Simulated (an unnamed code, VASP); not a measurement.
**Si16O: VASP beside the unnamed code**

```xyz
17
Lattice="0.0000 5.4300 5.4300 5.4300 0.0000 5.4300 5.4300 5.4300 0.0000" Properties=species:S:1:pos:R:3 pbc="T T T"
Si    0.0036    0.0258    0.0093
Si    1.4335    1.0786    1.5932
Si    2.7353    2.3927    0.1798
Si    3.8161    4.1970    1.1640
Si    2.8385   -0.2490    2.8970
Si    4.0896    1.3742    4.0531
Si    5.1522    2.8070    2.4797
Si    6.4833    4.0906    3.8996
Si    0.0808    2.6352    2.7345
Si    1.3455    4.0762    4.0898
Si    2.6127    5.4999    2.7163
Si    4.0903    6.7582    4.0635
Si    2.7144    2.7069    5.4177
Si    4.1441    3.9683    6.7879
Si    5.4077    5.4391    5.4427
Si    6.7051    6.8694    6.7739
O     6.7869    2.6821    4.7265
```

Alike in both runs: functional PBEsol; k mesh 2 × 2 × 2; occupations fermi-dirac, width 0.05 eV; collinear spin.

The unnamed code relaxed the structure, and its values are those at the end. VASP's run is a single point on that final structure, the one shown.

|  | VASP | unnamed code |
| --- | --- | --- |
| version | VASP 6.6.1 | unnamed code |
| potentials or method | VASP PAW PBE potentials, release 64 (Si, O) | scalar-relativistic, plane waves, PAW |
| plane-wave cutoff (eV) | 520 | 420 |
| valence electrons in the cell | 70 | 70 |

```csv
,VASP,unnamed code,unnamed code less VASP
rms of the force components (eV/Å),0.026,0.019,-0.0077
net moment per atom (μB),0.00,0.00,0.000
```

VASP's potentials were made for PBE, not for PBEsol, and the unnamed code warns of the same on its side. The functional is the same, so the differences come from potentials, cutoffs and numerics. The unnamed code's warnings: seeded moment not kept.

The k mesh is coarse, so the values compare programs but aren't converged.

Run times:

- unnamed code: 182 s of wall time on 1 thread of an Intel Xeon Platinum 8259CL (Skylake/Cascade Lake), started by `dft run input.yaml --threads 1 --pin off --max-ram 3072MiB --backend cpu --events-out ev --progress --plain --runs-dir out`.

Each run was timed once on a shared host, so it is rough. The unnamed code's time covers its whole relaxation, of 10 steps. The unnamed code was a development build. These times show the scale of the cost.
